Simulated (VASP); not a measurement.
## BP: single point with PBE

Crystal: BP.

```
CELL_PARAMETERS angstrom
-0.06521 2.26832 2.26832
2.26832 -0.06521 2.26832
2.20310 2.20310 0.00000
ATOMIC_POSITIONS crystal
B 0.99777 0.99777 0.00223
P 0.25223 0.25223 0.24777
```

This cell differs from its parent crystal: shear xy strain -5.8%.

```
Program                : VASP 6.6.1
Task                   : single point
Functional             : PBE
Potentials or basis    : VASP PAW PBE potentials, release 64 (B, P)
Cutoff                 : 520 eV
k mesh                 : 6 × 6 × 6
Occupations            : gaussian, width 0.01 eV
Spin                   : no spin polarisation
Dipole correction      : no
Further INCAR settings : ALGO = Normal; EDIFF = 1e-06; NBANDS = 11
```

```
Pressure               : 1.6 GPa
Largest force          : 0.027 eV/Å
Band gap on the k mesh : 0.63 eV, indirect (least direct gap 2.68 eV)
```

Forces in eV/Å, atoms in the order of the input:
```
B    0.000  0.000 -0.027
P    0.000  0.000  0.027
```

Stress tensor (GPa, compression positive):
```
 1.82 10.85  0.00
10.85  1.82  0.00
 0.00  0.00  1.16
```

Levels at points of the mesh, in eV from the valence-band top:
```tsv
k point	band 1	band 2	band 3	band 4	band 5	band 6	band 7	band 8	band 9
(0.00, 0.00, 0.00)	-15.74	-0.47	-0.29	0.00	2.68	3.01	3.65	7.30	11.33
(0.50, 0.00, 0.00)	-12.63	-9.33	-1.88	-1.72	3.82	4.52	4.86	10.07	13.41
(0.50, 0.50, 0.00)	-10.90	-8.84	-4.82	-3.88	0.63	1.89	11.68	12.13	14.97
(0.00, 0.00, 0.50)	-12.16	-9.28	-2.25	-2.16	3.11	4.11	4.53	9.66	14.05
(0.50, 0.00, 0.50)	-10.85	-8.85	-4.37	-4.36	1.07	1.40	11.64	11.80	15.13
```

It took 7.4 s on 1 thread of Intel(R) Xeon(R) Platinum 8259CL CPU @ 2.50GHz (Skylake/Cascade Lake), with other jobs on the host, peak memory 0.13 GiB.

Caveat: the cell differs from its parent crystal (shear xy strain -5.8%). A k mesh can miss the band edges.
